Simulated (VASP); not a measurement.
AlGaAs2:

```
Al Ga As
1.0
     3.62638    0.00000    0.00000
     0.00000    3.62638    0.00000
     0.00000    0.00000    5.10977
Al Ga As
1 1 2
Direct
  0.50000 0.50000 0.50000
  0.00000 0.00000 0.00000
  0.50000 0.00000 0.73908
  0.00000 0.50000 0.26092
```

| Item | Value |
| --- | --- |
| Program | VASP 6.6.1 |
| Task | relaxation of cell and atoms |
| Functional | r2SCAN |
| Potentials or basis | VASP PAW PBE potentials, release 64 (Al, Ga_d, As) |
| Cutoff | 550 eV |
| k mesh | 6 × 6 × 4 |
| Occupations | gaussian, width 0.1 eV |
| Spin | no spin polarisation |

At the start: pressure 44.3 GPa; volume 16.80 Å³/atom.

Problem. How do energy, volume and symmetry change on relaxing?

Solution. Over 7 steps the energy falls by 651.7 meV/atom and the volume is 22.74 Å³/atom (+35.4 %); space group P-4m2 (No. 115, to 0.1 Å) before and after.

Step by step:
```csv
step,energy change (eV),largest force (eV/Å),pressure (GPa),volume (Å³)
1,0.0000,1.3169,44.27,67.20
2,-1.1016,0.1888,-11.27,123.20
3,-2.6015,0.1904,-0.78,92.25
4,-2.6033,0.2032,-0.30,91.65
5,-2.6034,0.2151,0.14,91.11
6,-2.6062,0.0984,0.20,91.02
7,-2.6069,0.0184,0.24,90.96
```

Final structure:
```
Al Ga As
1.0
     4.01379    0.00000    0.00000
     0.00000    4.01379    0.00000
     0.00000    0.00000    5.64590
Al Ga As
1 1 2
Direct
  0.50000 0.50000 0.50000
  0.00000 0.00000 0.00000
  0.50000 0.00000 0.74882
  0.00000 0.50000 0.25118
```

Caveat: the volume moved by over 15 % at a fixed basis, so the end points are rough; the PAW data sets were made with another functional, which shifts forces and pressure a little.

Timing: the r2SCAN cell relaxation behind this (4 atoms in its input) needed 7 min (wall time) on one MPI rank of Intel Xeon 6975P-C (Granite Rapids). Command: `mpirun -np 1 vasp_std > vasp.out`. The host was shared with other jobs, which can slow a run.
